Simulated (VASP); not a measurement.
Input of a VASP 6.6.1 run:

Contents of INCAR:

```
  PREC = Accurate
  ENCUT = 520
  EDIFF = 1E-6
  ISMEAR = -1
  SIGMA = 0.1
  LREAL = False
  LASPH = True
  NELM = 100
  ALGO = Normal
  ISIF = 2
  LWAVE = False
  LCHARG = True
  GGA = RP
  LELF = True
  LVHAR = True
  NBANDS = 12
```

Contents of KPOINTS:

```
Automatic mesh
0
Gamma
  11 11 11
```

The input POSCAR:

```
La
1.0
   -2.1530490936      2.1530490936      2.1530490936
    2.1530490936     -2.1530490936      2.1530490936
    2.1530490936      2.1530490936     -2.1530490936
La
1
Direct
    0.0000000000      0.0000000000      0.0000000000
```

Potentials or basis: VASP PAW PBE potentials, release 64 (La).

Run with:

```console
$ cat potpaw_PBE.64/La/POTCAR > POTCAR
$ mpirun -np 1 vasp_std > vasp.out
```

Q: Estimate the pressure.

A: 0.0 GPa.

Q: Predict the band gap on the k mesh.

A: Zero (an odd number of electrons rules out a gap without spin polarisation).

Caveat: the PAW data sets were made with another functional, which shifts forces and pressure a little; spin-orbit coupling is left out, which moves the levels of the heavy elements.

Cost: the RPBE single point behind this took 57 s (wall time) on one MPI rank of Intel Xeon Platinum 8259CL (Skylake/Cascade Lake). The host was shared with other jobs, which can slow a run.
